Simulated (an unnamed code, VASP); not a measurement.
**Two plane-wave programs on Cu6O7**

```
O Cu
1.0
     2.89411    0.00000    0.00000
     0.01167    2.89409    0.00000
     0.00000    0.00000   30.27607
O Cu
7 6
Direct
  0.50002 0.50010 0.24772
  0.50021 0.50013 0.33181
  0.50025 0.50033 0.41591
  0.50045 0.50037 0.50000
  0.50048 0.50056 0.58409
  0.50068 0.50060 0.66819
  0.50072 0.50080 0.75228
  0.50012 0.00012 0.28977
  0.00023 0.50023 0.37386
  0.50035 0.00035 0.45795
  0.00047 0.50047 0.54205
  0.50058 0.00058 0.62614
  0.00070 0.50070 0.71023
```

Alike in both runs: task single point; functional PBEsol; k mesh 12 × 12 × 1; occupations gaussian, width 0.1 eV; no spin polarisation.

|  | VASP | unnamed code |
| --- | --- | --- |
| version | VASP 6.6.1 | unnamed code |
| potentials or method | VASP PAW PBE potentials, release 64 (O, Cu) | scalar-relativistic, plane waves, PAW |
| plane-wave cutoff (eV) | 520 | 420 |
| valence electrons in the cell | 108 | 156 |

```csv
,VASP,unnamed code,unnamed code less VASP
gap on the k mesh at the Fermi level (eV),none,none,-
rms of the force components (eV/Å),0.668,0.694,+0.0263
"work function, face that differs most (eV)",8.46,8.44,-0.023
```

VASP's potentials were made for PBE, not for PBEsol. A gap of «none» marks a metal or a gap that the smearing closes. VASP's potentials hold 108 valence electrons a cell and the unnamed code's 156, so a difference there can come from the potentials and not from the codes. The unnamed code's warnings: xc potential rough in thin density.

Cost of the runs:

|  | VASP | unnamed code |
| --- | --- | --- |
| wall time | not given | 159 s |
| run on | 1 core | 2 threads |
| processor | Intel Xeon 8259CL | Arm Neoverse V2 |
| launch command | `mpirun -np 1 vasp_std > vasp.out` | `dft run input.yaml --threads 2 --pin off --max-ram 5120MiB --backend cpu --events-out ev --progress --plain --runs-dir out` |

Each run was timed once on a shared host, so it is rough. A run may also have computed things that aren't shown. The unnamed code was a development build. These times show the scale of the cost.
